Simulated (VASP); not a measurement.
## ScAl7N8: single point with r2SCAN

Crystal: ScAl7N8.

```xyz
16
Lattice="3.1606 -0.0045 5.0181 3.1606 0.0045 -5.0181 -3.1606 5.4833 -0.0049" Properties=species:S:1:pos:R:3 pbc="T T T"
Sc    0.0000    1.8421   -0.0415
Al   -1.5616    4.5743   -0.0101
Al    3.1606    1.8110   -0.0021
Al    1.5616    4.5743   -0.0101
Al    1.5950    0.8960   -2.5020
Al    1.5657    0.8915    2.5161
Al    0.0000    3.6841   -2.5503
Al    0.0000    3.6617    2.5399
N     3.1606    1.8420   -2.9906
N     3.1606    1.8215    1.9519
N     1.5950    4.5679   -3.1184
N     1.5656    4.5634    1.8997
N     1.6707    0.8528   -0.6166
N     0.0000    3.7751   -0.6653
N     4.6506    0.8528   -0.6166
N     3.1606    3.6605   -0.5601
```

```yaml
Program: VASP 6.6.1
Task: single point
Functional: r2SCAN
Potentials_or_basis: VASP PAW PBE potentials, release 64 (Sc_sv, Al, N)
Cutoff: 520 eV
k_mesh: 4 × 4 × 4
Occupations: gaussian, width 0.1 eV
Spin: no spin polarisation
```

```
Pressure               : -0.2 GPa
Largest force          : 0.098 eV/Å
Band gap on the k mesh : 4.69 eV
```

Forces in eV/Å, atoms in the order of the input:
```
Sc   0.000  0.008 -0.013
Al   0.002 -0.002  0.009
Al   0.000  0.000 -0.004
Al  -0.002 -0.002  0.009
Al  -0.002  0.006  0.010
Al   0.002  0.006  0.010
Al   0.000 -0.009  0.009
Al   0.000 -0.004  0.004
N    0.000 -0.001  0.069
N    0.000 -0.002 -0.016
N   -0.003  0.000 -0.002
N    0.003  0.000 -0.002
N    0.083 -0.044 -0.028
N    0.000  0.088 -0.026
N   -0.083 -0.044 -0.028
N    0.000 -0.001 -0.001
```

Levels at points of the mesh, in eV from the valence-band top:
```csv
k point,band 34,band 35,band 36,band 37,band 38,band 39
"(0.00, 0.00, 0.00)",-0.30,-0.25,0.00,4.69,5.26,5.43
"(0.50, 0.00, 0.00)",-0.54,-0.29,-0.06,5.48,5.59,5.87
"(0.00, 0.50, 0.00)",-0.52,-0.18,0.00,5.45,5.53,5.84
"(0.50, 0.50, 0.00)",-0.60,-0.27,-0.16,5.35,5.36,5.50
"(0.00, 0.00, 0.50)",-0.28,-0.16,-0.10,5.66,5.75,5.77
"(0.50, 0.50, 0.50)",-0.51,-0.28,-0.10,5.36,5.48,5.65
```

Wall time 21 min on 1 thread of Intel Xeon 8481C, on a shared host, peak memory 0.42 GiB.

Caveat: the PAW data sets were made with another functional, which shifts forces and pressure a little. A k mesh can miss the band edges.
